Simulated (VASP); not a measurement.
# Pt (Fm-3m) in VASP: a series of runs

Runs on Pt. Level: PBE. Tasks: single point, relaxation of cell and atoms.

Program: VASP 6.6.1. These are calculated values, not measurements. Logs are shortened: lines on timing, memory, paths and dates and some standing lists are left out, and cuts for length are marked.

## 1. The cell of the first run

The structure is cubic, space group Fm-3m (No. 225). The conventional cell has a = 3.972 Å, b = 3.972 Å, c = 3.972 Å, α = 90.00°, β = 90.00°, γ = 90.00°. Within 3.7 Å of Pt (site symmetry m-3m) lie 12 Pt at 2.81 Å.

## 2. Single point, PBE

INCAR reads:

```
SYSTEM = Pt
ALGO = Normal ; EDIFF = 1E-6
ENCUT = 520 ; GGA = PE
ISIF = 2 ; ISMEAR = -1
LASPH = .TRUE. ; LCHARG = .FALSE.
LREAL = .FALSE. ; LWAVE = .FALSE.
NBANDS = 11 ; NELM = 60
PREC = Accurate ; SIGMA = 0.1
```

KPOINTS reads:

```
k-points
0
G
  19 19 19
  0 0 0
```

POSCAR reads:

```
Pt
1.0
    0.0000000000      1.9859426436      1.9859426436
    1.9859426436      0.0000000000      1.9859426436
    1.9859426436      1.9859426436      0.0000000000
Pt
1
Direct
    0.0000000000      0.0000000000      0.0000000000
```

Potentials or basis: VASP PAW PBE potentials, release 64 (Pt).

On the command line:

```sh
$ cat potpaw_PBE.64/Pt/POTCAR > POTCAR
$ mpirun -np 1 vasp_std > vasp.out
```

OUTCAR:

```text
SYSTEM = Pt
   EDIFF = 1E-6
   ENCUT = 520
   GGA = PE
   ISIF = 2
   ISMEAR = -1
   LASPH = .TRUE.
   LREAL = .FALSE.
   NELM = 60
   PREC = Accurate

 ion  position               nearest neighbor table
   1  0.000  0.000  0.000-

  LATTYP: Found a face centered cubic cell.
 ALAT       =     3.9718852872

  Lattice vectors:

 A1 = (   0.0000000000,   1.9859426436,   1.9859426436)
 A2 = (   1.9859426436,   0.0000000000,   1.9859426436)
 A3 = (   1.9859426436,   1.9859426436,   0.0000000000)

Analysis of symmetry for initial positions (statically):
=====================================================================
 Subroutine PRICEL returns:
 Original cell was already a primitive cell.

 Routine SETGRP: Setting up the symmetry group for a
 face centered cubic supercell.

 Subroutine GETGRP returns: Found 48 space group operations
 (whereof 48 operations were pure point group operations)
 out of a pool of 48 trial point group operations.

The static configuration has the point symmetry O_h .

Analysis of symmetry for dynamics (positions and initial velocities):
=====================================================================
 Subroutine PRICEL returns:
 Original cell was already a primitive cell.

 Routine SETGRP: Setting up the symmetry group for a
 face centered cubic supercell.

 Subroutine GETGRP returns: Found 48 space group operations
 (whereof 48 operations were pure point group operations)
 out of a pool of 48 trial point group operations.

The dynamic configuration has the point symmetry O_h .

 Subroutine INISYM returns: Found 48 space group operations
 (whereof 48 operations are pure point group operations),
 and found     1 'primitive' translations

----------------------------------------------------------------------------------------

                                     Primitive cell

  volume of cell :      15.6650

  direct lattice vectors                    reciprocal lattice vectors
     0.000000000  1.985942644  1.985942644    -0.251769608  0.251769608  0.251769608
     1.985942644  0.000000000  1.985942644     0.251769608 -0.251769608  0.251769608
     1.985942644  1.985942644  0.000000000     0.251769608  0.251769608 -0.251769608

  length of vectors
     2.808547021  2.808547021  2.808547021     0.436077752  0.436077752  0.436077752

  position of ions in fractional coordinates (direct lattice)
[... 81 lines left out ...]
   IBRION =     -1    ionic relax: 0-MD 1-quasi-New 2-CG
   NFREE  =      0    steps in history (QN), initial steepest desc. (CG)
   ISIF   =      2    stress and relaxation
   ISYM   =      2    0-nonsym 1-usesym 2-fastsym
   POTIM  = 0.5000    time-step for ionic-motion
   TEBEG  =    0.0;   TEEND  =   0.0 temperature during run
   PSTRESS=    0.0 pullay stress
   NELECT =      10.0000    total number of electrons
   NUPDOWN=      -1.0000    fix difference up-down
   EMIN   =  10.00;   EMAX   =-10.00  energy-range for DOS
   EFERMI =   0.00;   METHOD = LEGACY
   ISMEAR =    -1;   SIGMA  =   0.10  broadening in eV -4-tet -1-fermi 0-gaus
   EFERMI_NEDOS =   21; number of points for ismear=-14 and -15
   IALGO  =     38    algorithm
   IMIX   =      4    mixing-type and parameters
     AMIX     =   0.40;   BMIX     =  1.00
     AMIX_MAG =   1.60;   BMIX_MAG =  1.00
  volume/ion in A,a.u.               =      15.66       105.71
  Fermi-wavevector in a.u.,A,eV,Ry     =   1.409607  2.663771 27.034676  1.986993
  Thomas-Fermi vector in A             =   2.531646
   LORBIT       =      0    0 simple, 1 ext, 2 COOP (PROOUT), +10 PAW based schemes
   GGA     = PE    functional components
   LHFCALC =     F    Hartree Fock is set to
   AEXX    =    0.0000 exact exchange contribution
   IVDW    =     0    specifies the selected vdW correction
   LEPSILON=     F    determine dielectric tensor
   LRPA    =     F    only Hartree local field effects (RPA)
 non-spin polarized calculation
  energy-cutoff  :      520.00
  volume of cell :       15.66
 maximum number of plane-waves:       440
 NGX is ok and might be reduce to    24

 number of electron      10.0000002 magnetization

 Free energy of the ion-electron system (eV)
  ---------------------------------------------------
  ext. energy  EPLUGINS =         0.00000000
  ---------------------------------------------------
  free energy    TOTEN  =        -6.13012876 eV

  energy without entropy =       -6.07310323  energy(sigma->0) =       -6.10161599

 E-fermi :  10.5504     XC(G=0): -13.2632

 val. band max:       10.5492079383   @ k =  -0.4737   0.1053   0.0000
 cond. band min:      10.5524600099   @ k =  -0.4737   0.2105   0.0526
 fundamental gap:      0.0032520716
 Fermi energy:        10.5504465628

 k-point     1 :       0.0000    0.0000    0.0000
  band No.  band energies     occupation
      1       0.7536      2.00000
      2       6.9885      2.00000
      3       6.9885      2.00000
      4       6.9885      2.00000
      5       9.0116      2.00000
      6       9.0116      2.00000
      7      25.2881      0.00000
      8      30.0393      0.00000
      9      30.0393      0.00000
     10      30.0393      0.00000
     11      35.2459      0.00000
[... 309 lines left out ...]
 k-point    24 :      -0.2632    0.0526    0.0000
  band No.  band energies     occupation
      1       3.1497      2.00000
      2       6.7201      2.00000
      3       7.2924      2.00000
      4       7.3544      2.00000
      5       9.1011      2.00000
      6       9.7386      1.99940
      7      22.6011      0.00000
      8      26.6965      0.00000
      9      30.9988      0.00000
     10      33.1981      0.00000
     11      33.9345      0.00000

 [... further k-points ...]

------------------------ aborting loop because EDIFF is reached ----------------------------------------

  FORCE on cell =-STRESS in cart. coord.  units (eV):
  Direction    XX          YY          ZZ          XY          YZ          ZX
  --------------------------------------------------------------------------------------
  -------------------------------------------------------------------------------------
  Total       -0.0472575     -0.0472575     -0.0472575      0.0000000      0.0000000      0.0000000
  in kB       -4.8333822     -4.8333822     -4.8333822      0.0000000      0.0000000      0.0000000
  external PRESSURE =      -4.8333822 kB  Pullay stress =       0.0000000 kB

 VOLUME and BASIS-vectors are now :
 -----------------------------------------------------------------------------
  energy-cutoff  :      520.00
  volume of cell :       15.66
      direct lattice vectors                 reciprocal lattice vectors
     0.000000000  1.985942644  1.985942644    -0.251769608  0.251769608  0.251769608
     1.985942644  0.000000000  1.985942644     0.251769608 -0.251769608  0.251769608
     1.985942644  1.985942644  0.000000000     0.251769608  0.251769608 -0.251769608

 POSITION                                       TOTAL-FORCE (eV/Angst)
 -----------------------------------------------------------------------------------
      0.00000      0.00000      0.00000        -0.000000     -0.000000      0.000000
 -----------------------------------------------------------------------------------
    total drift:                               -0.000000     -0.000000     -0.000000

  FREE ENERGIE OF THE ION-ELECTRON SYSTEM (eV)
  ---------------------------------------------------
  free  energy   TOTEN  =        -6.1301287605 eV

  energy  without entropy=       -6.0731032278  energy(sigma->0) =       -6.10161599
```

OSZICAR:

```text
N       E                     dE             d eps       ncg     rms          rms(c)
DAV:   1     0.399630890805E+02    0.39963E+02   -0.53357E+03  4976   0.843E+02
DAV:   2    -0.591334772900E+01   -0.45876E+02   -0.43939E+02  5559   0.175E+02
DAV:   3    -0.650768143222E+01   -0.59433E+00   -0.59125E+00  5645   0.193E+01
DAV:   4    -0.651004184752E+01   -0.23604E-02   -0.23603E-02  5602   0.142E+00
DAV:   5    -0.651006164859E+01   -0.19801E-04   -0.19802E-04  5691   0.121E-01    0.116E+01
DAV:   6    -0.616756241830E+01    0.34250E+00   -0.82789E-01  5176   0.715E+00    0.614E+00
DAV:   7    -0.613328229182E+01    0.34280E-01   -0.12938E-01  5596   0.276E+00    0.248E+00
DAV:   8    -0.613029513070E+01    0.29872E-02   -0.46653E-03  5254   0.581E-01    0.527E-01
DAV:   9    -0.613012631402E+01    0.16882E-03   -0.10593E-04  5449   0.905E-02    0.498E-02
DAV:  10    -0.613012892481E+01   -0.26108E-05   -0.36190E-06  5875   0.150E-02    0.527E-03
DAV:  11    -0.613012876048E+01    0.16433E-06   -0.35887E-08  2909   0.175E-03
   1 F= -.61301288E+01 E0= -.61016160E+01  d E =-.570255E-01
```

It took 44 s on 1 thread of AMD EPYC (Zen 3), shared host; peak memory 0.14 GiB.

What came out:

| Property | Result |
| --- | --- |
| Free energy | -6.1301 eV |
| Pressure | -0.5 GPa |
| Band gap on the k mesh | zero (bands 5 and 6 overlap by 2.06 eV) |

Caveat: spin-orbit coupling is left out, which moves the levels of the heavy elements.

## 3. Relaxation of cell and atoms, PBE

INCAR reads:

```
SYSTEM = Pt
PREC = Accurate
ENCUT = 600
EDIFF = 1E-6
ISMEAR = -1
SIGMA = 0.1
LREAL = .False.
LASPH = .True.
NELM = 60
ALGO = Normal
ISIF = 3
LWAVE = .False.
LCHARG = .False.
GGA = PE
IBRION = 2
NSW = 60
EDIFFG = -0.005
```

KPOINTS reads:

```
regular mesh
0
Gamma
  19 19 19
  0 0 0
```

POSCAR reads:

```
Pt
1.0
    0.0000000000      1.9857740511      1.9857740511
    1.9857740511      0.0000000000      1.9857740511
    1.9857740511      1.9857740511      0.0000000000
Pt
1
Direct
    0.0000000000      0.0000000000      0.0000000000
```

Potentials or basis: VASP PAW PBE potentials, release 64 (Pt).

On the command line:

```sh
$ cat potpaw_PBE.64/Pt/POTCAR > POTCAR
$ mpirun -np 1 vasp_std > vasp.out
```

OUTCAR:

```text
SYSTEM = Pt
   PREC = Accurate
   ENCUT = 600
   EDIFF = 1E-6
   ISMEAR = -1
   LREAL = .False.
   LASPH = .True.
   NELM = 60
   ISIF = 3
   GGA = PE
   IBRION = 2
   NSW = 60
   EDIFFG = -0.005

 ion  position               nearest neighbor table
   1  0.000  0.000  0.000-

  LATTYP: Found a face centered cubic cell.
 ALAT       =     3.9715481022

  Lattice vectors:

 A1 = (   0.0000000000,   1.9857740511,   1.9857740511)
 A2 = (   1.9857740511,   0.0000000000,   1.9857740511)
 A3 = (   1.9857740511,   1.9857740511,   0.0000000000)

Analysis of symmetry for initial positions (statically):
=====================================================================
 Subroutine PRICEL returns:
 Original cell was already a primitive cell.

[... 246 lines left out ...]

 E-fermi :  10.5812     XC(G=0): -13.2730

 val. band max:       10.5802251851   @ k =  -0.4737   0.1053   0.0000
 cond. band min:      10.5834460016   @ k =  -0.4737   0.2105   0.0526
 fundamental gap:      0.0032208165
 Fermi energy:        10.5812418368

 k-point     1 :       0.0000    0.0000    0.0000
  band No.  band energies     occupation
      1       0.7663      2.00000
      2       7.0094      2.00000
      3       7.0094      2.00000
      4       7.0094      2.00000
      5       9.0382      2.00000
      6       9.0382      2.00000
      7      25.3148      0.00000
      8      30.0756      0.00000
      9      30.0756      0.00000
[... 265 lines left out ...]
 k-point    24 :      -0.2632    0.0526    0.0000
  band No.  band energies     occupation
      1       3.1652      2.00000
      2       6.7403      2.00000
      3       7.3140      2.00000
      4       7.3761      2.00000
      5       9.1277      2.00000
      6       9.7671      1.99942
      7      22.6435      0.00000
      8      26.7300      0.00000
      9      31.0496      0.00000

 [... further k-points ...]
[... 5 lines left out ...]
  --------------------------------------------------------------------------------------
  -------------------------------------------------------------------------------------
  Total        0.0018796      0.0018796      0.0018796      0.0000000      0.0000000      0.0000000
  in kB        0.1925582      0.1925582      0.1925582      0.0000000      0.0000000      0.0000000
  external PRESSURE =       0.1925582 kB  Pullay stress =       0.0000000 kB
[... 16 lines left out ...]
  FREE ENERGIE OF THE ION-ELECTRON SYSTEM (eV)
  ---------------------------------------------------
  free  energy   TOTEN  =        -6.1303279971 eV

  energy  without entropy=       -6.0734256149  energy(sigma->0) =       -6.10187681

 reached required accuracy - stopping structural energy minimisation
```

OSZICAR:

```text
N       E                     dE             d eps       ncg     rms          rms(c)
DAV:   1     0.418452813375E+02    0.41845E+02   -0.59444E+03  4016   0.116E+03
DAV:   2    -0.597981679063E+01   -0.47825E+02   -0.46096E+02  4164   0.197E+02
DAV:   3    -0.650827684480E+01   -0.52846E+00   -0.51392E+00  4656   0.209E+01
DAV:   4    -0.651022220185E+01   -0.19454E-02   -0.19449E-02  4628   0.133E+00
[... 16 lines left out ...]
DAV:   1    -0.613130064998E+01   -0.11056E-02   -0.22486E-02  4030   0.159E+00    0.203E-01
DAV:   2    -0.613037661275E+01    0.92404E-03   -0.28625E-03  3983   0.468E-01    0.814E-02
DAV:   3    -0.613032646399E+01    0.50149E-04   -0.25634E-04  4135   0.131E-01    0.469E-02
DAV:   4    -0.613032797493E+01   -0.15109E-05   -0.95722E-06  4361   0.245E-02    0.155E-03
DAV:   5    -0.613032799705E+01   -0.22125E-07   -0.12804E-07  2055   0.318E-03
   3 F= -.61303280E+01 E0= -.61018768E+01  d E =-.243921E-04
```

CONTCAR:

```text
Pt
   1.00000000000000
     0.0000000000000000    1.9848372325212138    1.9848372325212138
     1.9848372325212138    0.0000000000000000    1.9848372325212138
     1.9848372325212138    1.9848372325212138   -0.0000000000000000
  Pt
     1
Direct
     0.0000000000000000    0.0000000000000000    0.0000000000000000

  0.00000000E+00  0.00000000E+00  0.00000000E+00
```

Run time: 80 s. Hardware: 1 thread of AMD EPYC (Zen 3), shared host; peak memory 0.14 GiB.

What came out:

* Free energy: -6.1303 eV
* Relaxed volume: 15.64 Å³/atom
* Relaxed cell: a = 2.807 Å, b = 2.807 Å, c = 2.807 Å, α = 60.00°, β = 60.00°, γ = 60.00°
* Space group after relaxing (to 0.1 Å): Fm-3m (No. 225)
* Energy gained by relaxing: 0.0 meV/atom
* Ionic steps: 3
* Pressure after relaxing: 0.0 GPa
* Band gap on the k mesh: zero (bands 5 and 6 overlap by 2.07 eV)

Final structure:
```yaml
crystal:
  lattice:
    - [0.00000, 1.98484, 1.98484]
    - [1.98484, 0.00000, 1.98484]
    - [1.98484, 1.98484, 0.00000]
  atoms:
    - { symbol: Pt, position: [0.00000, 0.00000, 0.00000] }
```

Levels at points of the mesh, in eV from the Fermi level:
```csv
k point,band 2,band 3,band 4,band 5,band 6,band 7,band 8,band 9
"(0.00, 0.00, 0.00)",-3.57,-3.57,-3.57,-1.54,-1.54,14.73,19.49,19.49
```

Caveat: spin-orbit coupling is left out, which moves the levels of the heavy elements.
